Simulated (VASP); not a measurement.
The system is HgS.

```
CELL_PARAMETERS angstrom
4.14500 0.00000 0.00000
-2.07250 3.58968 0.00000
0.00000 0.00000 9.49600
ATOMIC_POSITIONS crystal
Hg 0.71980 0.00000 0.66667
Hg 0.00000 0.71980 0.33333
Hg 0.28020 0.28020 0.00000
S 0.48890 0.00000 0.16667
S 0.00000 0.48890 0.83333
S 0.51110 0.51110 0.50000
```

| Property | Result |
| --- | --- |
| Program | VASP 6.6.1 |
| Task | relaxation of cell and atoms |
| Functional | PBE |
| Dispersion | D3(BJ) |
| Potentials or basis | VASP PAW PBE potentials, release 64 (Hg, S) |
| Cutoff | 500 eV |
| k mesh | 9 × 9 × 4 |
| Occupations | gaussian, width 0.02 eV |
| Spin | no spin polarisation |

At the start: pressure 2.2 GPa; volume 23.55 Å³/atom.

**Question.** Where does the relaxation end?

**Answer.** Over 19 steps the energy falls by 6.8 meV/atom and the volume is 23.77 Å³/atom (+0.9 %); space group P3_221 (No. 154, to 0.1 Å) before and after.

Step by step:
```tsv
step	energy change (eV)	largest force (eV/Å)	pressure (GPa)	volume (Å³)
1	0.0000	0.4200	2.20	141.29
2	-0.0223	0.1187	-1.36	148.01
3	-0.0354	0.0746	-0.11	145.39
4	-0.0354	0.0810	-0.06	145.31
5	-0.0363	0.0689	-0.04	145.09
6	-0.0381	0.0328	0.01	144.43
7	-0.0367	0.0652	0.12	143.12
8	-0.0384	0.0357	0.04	144.04
9	-0.0387	0.0333	-0.10	144.18
10	-0.0387	0.0319	-0.17	144.26
11	-0.0388	0.0310	-0.17	144.21
12	-0.0392	0.0282	-0.16	144.07
13	-0.0397	0.0226	-0.13	143.78
14	-0.0405	0.0121	-0.09	143.20
15	-0.0404	0.0083	0.02	142.05
16	-0.0407	0.0074	-0.04	142.65
17	-0.0408	0.0036	0.04	142.55
18	-0.0408	0.0028	0.04	142.56
19	-0.0408	0.0028	0.02	142.63
```

Final structure:
```
CELL_PARAMETERS angstrom
4.15986 0.00000 0.00000
-2.07993 3.60255 0.00000
0.00000 0.00000 9.51771
ATOMIC_POSITIONS crystal
Hg 0.71028 0.00000 0.66667
Hg 0.00000 0.71028 0.33333
Hg 0.28972 0.28972 0.00000
S 0.50150 0.00000 0.16667
S 0.00000 0.50150 0.83333
S 0.49850 0.49850 0.50000
```

The PBE+D3(BJ) cell relaxation behind this (6 atoms in its input) took 15 min of wall time on one MPI rank of AMD EPYC 9R45 (Zen 5). The command was `mpirun -np 1 vasp_std > vasp.out`. The host was shared, so the time is rough.
